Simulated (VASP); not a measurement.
Runs of VASP 6.6.1 on W. It takes space group Im-3m (No. 229, cubic). Conventional cell: a = 3.165 Å, b = 3.165 Å, c = 3.165 Å, α = 90.00°, β = 90.00°, γ = 90.00°. Within 3.6 Å of W (site symmetry m-3m) lie 14 W at 2.74 to 3.16 Å. 

```tsv
smearing	gap on the mesh (eV)	pressure (GPa)
methfessel-paxton 0.1 eV	none	(a)
methfessel-paxton 0.05 eV	none	2.9
methfessel-paxton 0.025 eV	none	(b)
methfessel-paxton 0.25 eV	none	2.5
methfessel-paxton 0.15 eV	none	2.6
```

Alike in all rows: task single point; level r2SCAN; potentials or basis VASP PAW PBE potentials, release 64 (W_sv); no spin polarisation; cell as given; k mesh 9 × 9 × 9; cutoff (eV) 550.

Question: Estimate the missing entries.

Answer: (a) 2.7; (b) 2.8.

Caveats: the PAW data sets were made with another functional, which shifts forces and pressure a little; spin-orbit coupling is left out, which moves the levels of the heavy elements.

A k mesh can miss the band edges, and the runs leave out spin-orbit coupling on W.

A gap of «none» marks levels without a gap at the run's occupations.

Cost: 5 timed runs behind this (r2SCAN single point) took 17 to 31 s of wall time each (median 24 s), on one MPI rank of Intel Xeon (Emerald Rapids) or Intel Xeon 8481C. Launch command: `mpirun -np 1 vasp_std > vasp.out`. The hosts were shared with other jobs.
